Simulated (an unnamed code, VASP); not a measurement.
# Cd: VASP beside the unnamed code

```
CELL_PARAMETERS angstrom
14.00000 0.00000 0.00000
0.00000 14.40000 0.00000
0.00000 0.00000 14.80000
ATOMIC_POSITIONS crystal
Cd 0.50000 0.50000 0.50000
```

Alike in both runs: task single point; functional PBE0; k mesh 1 × 1 × 1; occupations fermi-dirac, width 0.01 eV; collinear spin.

|  | VASP | unnamed code |
| --- | --- | --- |
| version | VASP 6.6.1 | unnamed code |
| potentials or method | VASP PAW PBE potentials, release 64 (Cd) | plane waves (420 eV) with PAW, scalar-relativistic |
| plane-wave cutoff (eV) | 520 | 420 |
| valence electrons in the cell | 12 | 20 |

VASP gave:

* gap on the k mesh at the Fermi level (eV): 5.74
* net moment per atom (μB): 0.00

Question: What did the unnamed code give for the same quantities?

Answer: gap on the k mesh at the Fermi level (eV): 5.71; net moment per atom (μB): 0.00.

VASP's potentials hold 12 valence electrons a cell and the unnamed code's 20, so a difference there can come from the potentials and not from the codes. The unnamed code's warnings: seeded moment not kept, stability check not made, unseeded exchange loop.
